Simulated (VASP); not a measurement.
Set up this calculation in VASP 6.6.1, as the native input.

| Property | Result |
| --- | --- |
| Task | single point |
| Functional | r2SCAN |
| Dispersion | D4 |
| Potentials or basis | VASP PAW PBE potentials, release 64 (Sn_d, O) |
| Cutoff | 520 eV |
| k mesh | 6 × 6 × 6 |
| Occupations | methfessel-paxton, width 0.01 eV |
| Spin | no spin polarisation |
| Dipole correction | no |
| Further INCAR settings | ALGO = Normal; EDIFF = 1e-06; NBANDS = 28 |

The system is SnO.

```xyz
4
Lattice="3.7988 0.0000 0.0000 0.0000 3.7988 0.0000 0.0000 0.0000 4.8169" Properties=species:S:1:pos:R:3 pbc="T T T"
Sn    1.8994    0.0000    1.1455
Sn    0.0000    1.8994    3.6715
O     0.0000    0.0000    0.0000
O     1.8994    1.8994    0.0000
```

The input as run:

POSCAR

```
SnO
1.0
    3.7987540312      0.0000000000      0.0000000000
    0.0000000000      3.7987540312      0.0000000000
    0.0000000000      0.0000000000      4.8169370476
Sn O
2 2
Direct
    0.5000000000      0.0000000000      0.2377996994
    0.0000000000      0.5000000000      0.7622003006
    0.0000000000      0.0000000000      0.0000000000
    0.5000000000      0.5000000000      0.0000000000
```

INCAR.step1

```
PREC = Accurate
ENCUT = 520
ISMEAR = 1
SIGMA = 0.01
LREAL = False
LASPH = True
NELM = 80
NBANDS = 28
GGA = PE
ALGO = Normal
EDIFF = 1E-4
LWAVE = True
LCHARG = False
```

INCAR.step2

```
PREC = Accurate
ENCUT = 520
EDIFF = 1E-6
ISMEAR = 1
SIGMA = 0.01
LREAL = False
LASPH = True
NELM = 80
ALGO = Normal
ISIF = 2
LWAVE = False
LCHARG = False
METAGGA = R2SCAN
LMIXTAU = True
IVDW = 13
VDW_S6 = 1.0
VDW_S8 = 0.6018749
VDW_A1 = 0.51559235
VDW_A2 = 5.77342911
NBANDS = 28
ISTART = 1
```

KPOINTS

```
regular mesh
0
Gamma
  6 6 6
```

Potentials or basis: VASP PAW PBE potentials, release 64 (Sn_d, O).

Run with:

```sh
$ cat potpaw_PBE.64/Sn_d/POTCAR potpaw_PBE.64/O/POTCAR > POTCAR
$ cp INCAR.step1 INCAR
$ mpirun -np 1 vasp_std > vasp.out
$ cp INCAR.step2 INCAR
$ mpirun -np 1 vasp_std > vasp.out
```

Results of the run:

```
Pressure                   : 0.6 GPa
Largest force              : 0.150 eV/Å
Band gap on the k mesh     : 0.16 eV (least direct gap 2.29 eV)
Dispersion energy per atom : -0.098 eV
```

Caveat: semilocal functionals underestimate gaps, and a narrow one can read as zero; the PAW data sets were made with another functional, which shifts forces and pressure a little; spin-orbit coupling is left out, which moves the levels of the heavy elements.

Wall time 3.8 min on 1 thread of Intel(R) Xeon(R) Platinum 8259CL CPU @ 2.50GHz (Skylake/Cascade Lake) (shared host), peak memory 0.21 GiB.
